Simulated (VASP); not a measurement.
# Ta2C (P-3m1) in VASP: further runs

Ta2C is run at these levels: LDA; tasks: single point, relaxation of cell and atoms.

Everything below comes from runs of VASP 6.6.1. Logs are shortened: lines on timing, memory, paths and dates and some standing lists are left out, and cuts for length are marked.

## Step 1: The cell of the first run

It takes space group P-3m1 (No. 164, trigonal). Conventional cell: a = 3.056 Å, b = 3.056 Å, c = 4.856 Å, α = 90.00°, β = 90.00°, γ = 120.00°. Ta (site symmetry 3m) has 3 C at 2.15 Å within 2.8 Å. Within 2.8 Å of C (site symmetry -3m) lie 6 Ta at 2.15 Å.

## Step 2: Single point, LDA (13.09 Å³/atom)

The input, INCAR:

```
  PREC = Accurate
  ENCUT = 700
  EDIFF = 1E-6
  ISMEAR = -1
  SIGMA = 0.15
  LREAL = F
  LASPH = T
  NELM = 120
  ALGO = Normal
  ISIF = 2
  LWAVE = F
  LCHARG = F
  NBANDS = 22
  GGA_COMPAT = F
```

The input, KPOINTS:

```
regular mesh
0
Gamma
  18 18 10
```

The input, POSCAR:

```
Ta2C
1.0
    3.0561970855      0.0000000000      0.0000000000
   -1.5280985427      2.6467443150      0.0000000000
    0.0000000000      0.0000000000      4.8562305405
Ta C
2 1
Direct
    0.3333333333      0.6666666667      0.2542160715
    0.6666666667      0.3333333333      0.7457839285
    0.0000000000      0.0000000000      0.0000000000
```

Potentials or basis: VASP PAW LDA potentials, release 64 (Ta_sv_GW, C).

The run is started by

```
$ cat potpaw_LDA.64/Ta_sv_GW/POTCAR potpaw_LDA.64/C/POTCAR > POTCAR
$ mpirun -np 1 vasp_std > vasp.out
```

OUTCAR:

```text
PREC = Accurate
   ENCUT = 700
   EDIFF = 1E-6
   ISMEAR = -1
   LREAL = F
   LASPH = T
   NELM = 120
   ISIF = 2

 ion  position               nearest neighbor table
   1  0.333  0.667  0.254-   3 2.15   3 2.15   3 2.15   2 2.97   2 2.97   2 2.97   2 3.03   2 3.03
                             2 3.03
   2  0.667  0.333  0.746-   3 2.15   3 2.15   3 2.15   1 2.97   1 2.97   1 2.97   1 3.03   1 3.03
                             1 3.03
   3  0.000  0.000  0.000-   1 2.15   2 2.15   1 2.15   2 2.15   2 2.15   1 2.15

  LATTYP: Found a hexagonal cell.
 ALAT       =     3.0561970855
 C/A-ratio  =     1.5889781989

  Lattice vectors:

 A1 = (   3.0561970855,   0.0000000000,   0.0000000000)
 A2 = (  -1.5280985427,   2.6467443150,   0.0000000000)
 A3 = (   0.0000000000,   0.0000000000,   4.8562305405)

Analysis of symmetry for initial positions (statically):
=====================================================================
 Subroutine PRICEL returns:
 Original cell was already a primitive cell.

 Routine SETGRP: Setting up the symmetry group for a
 hexagonal supercell.

 Subroutine GETGRP returns: Found 12 space group operations
 (whereof 12 operations were pure point group operations)
 out of a pool of 24 trial point group operations.

The static configuration has the point symmetry D_3d.

Analysis of symmetry for dynamics (positions and initial velocities):
=====================================================================
 Subroutine PRICEL returns:
 Original cell was already a primitive cell.

 Routine SETGRP: Setting up the symmetry group for a
 hexagonal supercell.

 Subroutine GETGRP returns: Found 12 space group operations
 (whereof 12 operations were pure point group operations)
 out of a pool of 24 trial point group operations.

The dynamic configuration has the point symmetry D_3d.

 Subroutine INISYM returns: Found 12 space group operations
 (whereof 12 operations are pure point group operations),
 and found     1 'primitive' translations

----------------------------------------------------------------------------------------

                                     Primitive cell

  volume of cell :      39.2819
[... 83 lines left out ...]
   ISTART =      0    job   : 0-new  1-cont  2-samecut
   ICHARG =      2    charge: 1-file 2-atom 10-const
   ISPIN  =      1    spin polarized calculation?
   LNONCOLLINEAR =      F non collinear calculations
   LSORBIT =      F    spin-orbit coupling
   LASPH  =      T    aspherical Exc in radial PAW
   ENCUT  =  700.0 eV  51.45 Ry    7.17 a.u.   6.59  6.59 10.48*2*pi/ulx,y,z
   NELM   =    120;   NELMIN=  2; NELMDL= -5     # of ELM steps
   EDIFF  = 0.1E-05   stopping-criterion for ELM
   LREAL  =      F    real-space projection
   EDIFFG = 0.1E-04   stopping-criterion for IOM
   NSW    =      0    number of steps for IOM
   IBRION =     -1    ionic relax: 0-MD 1-quasi-New 2-CG
   NFREE  =      0    steps in history (QN), initial steepest desc. (CG)
   ISIF   =      2    stress and relaxation
   ISYM   =      2    0-nonsym 1-usesym 2-fastsym
   POTIM  = 0.5000    time-step for ionic-motion
   TEBEG  =    0.0;   TEEND  =   0.0 temperature during run
   PSTRESS=    0.0 pullay stress
   NELECT =      30.0000    total number of electrons
   NUPDOWN=      -1.0000    fix difference up-down
   EMIN   =  10.00;   EMAX   =-10.00  energy-range for DOS
   EFERMI =   0.00;   METHOD = LEGACY
   ISMEAR =    -1;   SIGMA  =   0.15  broadening in eV -4-tet -1-fermi 0-gaus
   EFERMI_NEDOS =   21; number of points for ismear=-14 and -15
   IALGO  =     38    algorithm
   IMIX   =      4    mixing-type and parameters
     AMIX     =   0.40;   BMIX     =  1.00
     AMIX_MAG =   1.60;   BMIX_MAG =  1.00
  volume/ion in A,a.u.               =      13.09        88.36
  Fermi-wavevector in a.u.,A,eV,Ry     =   1.496411  2.827808 30.466810  2.239247
  Thomas-Fermi vector in A             =   2.608431
   LORBIT       =      0    0 simple, 1 ext, 2 COOP (PROOUT), +10 PAW based schemes
   GGA     = CA    functional components
   LHFCALC =     F    Hartree Fock is set to
   AEXX    =    0.0000 exact exchange contribution
   IVDW    =     0    specifies the selected vdW correction
   LEPSILON=     F    determine dielectric tensor
   LRPA    =     F    only Hartree local field effects (RPA)
 non-spin polarized calculation
  energy-cutoff  :      700.00
  volume of cell :       39.28
 maximum number of plane-waves:      1695
 NGX is ok and might be reduce to    28

 number of electron      29.9999998 magnetization

 Free energy of the ion-electron system (eV)
  ---------------------------------------------------
  ext. energy  EPLUGINS =         0.00000000
  ---------------------------------------------------
  free energy    TOTEN  =       -42.69148772 eV

  energy without entropy =      -42.62198380  energy(sigma->0) =      -42.65673576

 E-fermi :  11.2923     XC(G=0): -13.6337

 val. band max:       11.2892429945   @ k =   0.0556  -0.0000   0.2000
 cond. band min:      11.3035940824   @ k =  -0.1111   0.2778   0.2000
 fundamental gap:      0.0143510879
 Fermi energy:        11.2922917380

 k-point     1 :       0.0000    0.0000    0.0000
  band No.  band energies     occupation
      1     -56.0283      2.00000
      2     -55.9394      2.00000
      3     -23.3317      2.00000
      4     -22.4935      2.00000
      5     -22.4935      2.00000
      6     -22.3590      2.00000
[... 589 lines left out ...]
     21      17.3630      0.00000
     22      17.8204      0.00000

 [... further k-points ...]

------------------------ aborting loop because EDIFF is reached ----------------------------------------

  FORCE on cell =-STRESS in cart. coord.  units (eV):
  Direction    XX          YY          ZZ          XY          YZ          ZX
  --------------------------------------------------------------------------------------
  -------------------------------------------------------------------------------------
  Total        1.6732404      1.6732404      1.6654319      0.0000000      0.0000000     -0.0000000
  in kB       68.2458566     68.2458566     67.9273742      0.0000000      0.0000000     -0.0000000
  external PRESSURE =      68.1396958 kB  Pullay stress =       0.0000000 kB

 VOLUME and BASIS-vectors are now :
 -----------------------------------------------------------------------------
  energy-cutoff  :      700.00
  volume of cell :       39.28
      direct lattice vectors                 reciprocal lattice vectors
     3.056197086  0.000000000  0.000000000     0.327204029  0.188911334  0.000000000
    -1.528098543  2.646744315  0.000000000     0.000000000  0.377822669  0.000000000
     0.000000000  0.000000000  4.856230541     0.000000000  0.000000000  0.205921031

 POSITION                                       TOTAL-FORCE (eV/Angst)
 -----------------------------------------------------------------------------------
     -0.00000      1.76450      1.23453         0.000000     -0.000000      0.055365
      1.52810      0.88225      3.62170        -0.000000      0.000000     -0.055365
      0.00000      0.00000      0.00000        -0.000000      0.000000      0.000000
 -----------------------------------------------------------------------------------
    total drift:                                0.000000     -0.000000      0.000000

  FREE ENERGIE OF THE ION-ELECTRON SYSTEM (eV)
  ---------------------------------------------------
  free  energy   TOTEN  =       -42.6914877150 eV

  energy  without entropy=      -42.6219838034  energy(sigma->0) =      -42.65673576
```

OSZICAR:

```text
N       E                     dE             d eps       ncg     rms          rms(c)
DAV:   1     0.284103364584E+03    0.28410E+03   -0.22142E+04 14536   0.174E+03
DAV:   2    -0.289055561001E+02   -0.31301E+03   -0.30083E+03 18552   0.410E+02
DAV:   3    -0.478996786875E+02   -0.18994E+02   -0.18805E+02 19544   0.964E+01
DAV:   4    -0.484312956379E+02   -0.53162E+00   -0.53135E+00 18332   0.142E+01
DAV:   5    -0.484378635599E+02   -0.65679E-02   -0.65671E-02 20332   0.152E+00    0.991E+01
DAV:   6    -0.429866218108E+02    0.54512E+01   -0.22764E+01 16346   0.238E+01    0.817E+01
DAV:   7    -0.428154874577E+02    0.17113E+00   -0.45786E+00 15576   0.128E+01    0.796E+00
DAV:   8    -0.427015477675E+02    0.11394E+00   -0.53125E-01 17682   0.480E+00    0.117E+01
DAV:   9    -0.426923428956E+02    0.92049E-02   -0.66587E-02 16218   0.172E+00    0.480E+00
DAV:  10    -0.426920622707E+02    0.28062E-03   -0.41326E-03 17492   0.437E-01    0.170E+00
DAV:  11    -0.426915308275E+02    0.53144E-03   -0.18236E-03 17034   0.378E-01    0.115E+00
DAV:  12    -0.426915151757E+02    0.15652E-04   -0.54845E-04 16592   0.167E-01    0.106E+00
DAV:  13    -0.426914876240E+02    0.27552E-04   -0.11323E-04 16670   0.628E-02    0.167E-01
DAV:  14    -0.426914884676E+02   -0.84355E-06   -0.11101E-05 14682   0.199E-02    0.360E-01
DAV:  15    -0.426914877150E+02    0.75253E-06   -0.24911E-06 13602   0.953E-03
   1 F= -.42691488E+02 E0= -.42656736E+02  d E =-.695039E-01
```

stdout:

```text
POSCAR found type information on POSCAR TaC
 POSCAR found :  2 types and       3 ions
 scaLAPACK will be used
 LDA part: xc-table for (Slater(with rela. corr.)+CA(PZ))
 , standard interpolation
 POSCAR, INCAR and KPOINTS ok, starting setup
 FFT: planning ... GRIDC
 FFT: planning ... GRID_SOFT
 FFT: planning ... GRID
 WAVECAR not read
 entering main loop
```

It took 7.4 min on 1 thread of AMD EPYC 7R43 (Zen 3), shared host; peak memory 0.47 GiB.

What came out:

* Free energy: -42.6915 eV
* Pressure: 6.8 GPa
* Largest force: 0.055 eV/Å
* Band gap on the k mesh: zero (bands 15 and 16 overlap by 0.85 eV)

Forces on the atoms (eV/Å):
```
Ta   0.000  0.000  0.055
Ta   0.000  0.000 -0.055
C    0.000  0.000  0.000
```

Caveat: the cell stands under pressure; spin-orbit coupling is left out, which moves the levels of the heavy elements.

(Continued in part 2 of 2.)
